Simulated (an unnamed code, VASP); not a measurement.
**Two plane-wave programs on WSO**

Contents of POSCAR:

```
WSO
1.0
    3.0369495472      0.0000000000      0.0000000000
   -1.5184747736      2.6300754579      0.0000000000
    0.0000000000      0.0000000000     30.2124244000
W O S
1 1 1
Direct
    0.3333333333      0.6666666667      0.3030663944
    0.6666666667      0.3333333333      0.3408083913
    0.6666666667      0.3333333333      0.2497972892
```

INCAR.step1

```
SYSTEM = WSO
PREC = Accurate
ENCUT = 520
ISMEAR = 0
SIGMA = 0.01
LREAL = .FALSE.
LASPH = .TRUE.
NELM = 100
LDIPOL = .TRUE.
IDIPOL = 3
DIPOL = 0.5 0.5 0.298
NBANDS = 20
GGA = PE
ALGO = Normal
EDIFF = 1E-4
LWAVE = .TRUE.
LCHARG = .FALSE.
```

File INCAR.step2:

```
SYSTEM = WSO
PREC = Accurate
ENCUT = 520
EDIFF = 1E-6
ISMEAR = 0
SIGMA = 0.01
LREAL = .FALSE.
LASPH = .TRUE.
NELM = 100
ALGO = Normal
ISIF = 2
LWAVE = .FALSE.
LCHARG = .FALSE.
LDIPOL = .TRUE.
IDIPOL = 3
DIPOL = 0.5 0.5 0.298
METAGGA = R2SCAN
LMIXTAU = .TRUE.
NBANDS = 20
ISTART = 1
```

Contents of KPOINTS:

```
Automatic mesh
0
G
  12 12 1
  0 0 0
```

Input for the unnamed code:

```yaml
crystal:
  lattice:
    - [3.0369495472, 0.0, 0.0]
    - [-1.5184747736, 2.6300754579, 0.0]
    - [0.0, 0.0, 30.2124244]
  atoms:
    - { symbol: W, position: [0.3333333333, 0.6666666667, 0.3030663944] }
    - { symbol: O, position: [0.6666666667, 0.3333333333, 0.3408083913] }
    - { symbol: S, position: [0.6666666667, 0.3333333333, 0.2497972892] }
  periodic: [true, true, false]
kpoints:
  mp_grid: { grid: [12, 12, 1] }
  band_path:
    path:
      - [0.0, 0.0, 0.0]
      - [0.5, 0.0, 0.0]
      - [0.3333333333, 0.3333333333, 0.0]
      - [0.05, 0.0, 0.0]
    npoints: 1
hamiltonian:
  xc: r2scan
scf:
  occupations: { method: fixed }
  n_extra_bands: 4
output:
  forces: true
  stress: true
  eigenvalues: true
```

Change from the starting cell: hydrostatic strain +1.5%.

Alike in both runs: task single point; functional r2SCAN; k mesh 12 × 12 × 1; no spin polarisation.

|  | VASP | unnamed code |
| --- | --- | --- |
| version | VASP 6.6.1 | unnamed code |
| potentials or method | VASP PAW PBE potentials, release 64 (W_sv, O, S) | plane waves, PAW |
| plane-wave cutoff (eV) | 520 | 500 |
| occupations | gaussian, width 0.01 eV | fixed |
| valence electrons in the cell | 26 | 26 |

The unnamed code gave:

| Property | Result |
| --- | --- |
| gap on the k mesh at the Fermi level (eV) | 1.32 |
| rms of the force components (eV/Å) | 0.001 |

**Question.** Estimate VASP's values.

**Answer.** gap on the k mesh at the Fermi level (eV): 1.32; rms of the force components (eV/Å): 0.080.

VASP's potentials were made for PBE, not for r2SCAN. Atom by atom the forces differ by 0.081 eV/Å (rms over components).

Neither program's run includes spin-orbit coupling.

Cost of the runs:

- unnamed code: 8.2 s of wall time on 4 threads of an Arm Neoverse V1, started by `dft run input.yaml --threads 4 --pin off --max-ram 5529MiB --backend cpu --events-out ev --progress --plain --runs-dir out`.

Each time is that of a single run on a shared host, so it is rough. A run may also have computed things that aren't shown. The unnamed code was a development build.
